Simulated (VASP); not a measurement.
A run of VASP 6.6.1 is set up as follows.

INCAR

```
SYSTEM = ZrC
PREC = Accurate ; ENCUT = 600
EDIFF = 1E-6 ; ISMEAR = -1
SIGMA = 0.05 ; LREAL = .FALSE.
LASPH = .TRUE. ; NELM = 200
ALGO = Normal ; ISIF = 2
LWAVE = .FALSE. ; LCHARG = .FALSE.
MAGMOM = 0 0 0 0 0 0 ; LORBIT = 11
LSORBIT = .TRUE. ; GGA_COMPAT = .FALSE.
LORBMOM = .TRUE. ; LMAXMIX = 4
GGA = CA ; NBANDS = 28
```

KPOINTS

```
regular mesh
0
G
  10 10 10
  0 0 0
```

The input POSCAR:

```
ZrC
1.0
    0.0000000000      2.3650000000      2.3650000000
    2.3650000000      0.0000000000      2.3650000000
    2.3650000000      2.3650000000      0.0000000000
Zr C
1 1
Direct
    0.5000000000      0.5000000000      0.5000000000
    0.0000000000      0.0000000000      0.0000000000
```

Potentials or basis: VASP PAW LDA potentials, release 64 (Zr_sv, C).

The run is started by

```console
$ cat potpaw_LDA.64/Zr_sv/POTCAR potpaw_LDA.64/C/POTCAR > POTCAR
$ mpirun -np 1 vasp_ncl > vasp.out
```

**Question.** What does it give for the pressure?

**Answer.** -12.0 GPa.

**Question.** Predict the net moment.

**Answer.** 0.00 μB per cell.

Moments on the atoms (μB; x, y, z):
```
Zr  0.00 0.00 0.00
C   0.00 0.00 0.00
```

Caveat: the cell stands under tension.

Cost: the LDA single point with spin-orbit coupling behind this (2 atoms in its input) took 2.6 min of wall time on one MPI rank of Intel Xeon 8259CL. The host was shared with other jobs, which can slow a run.
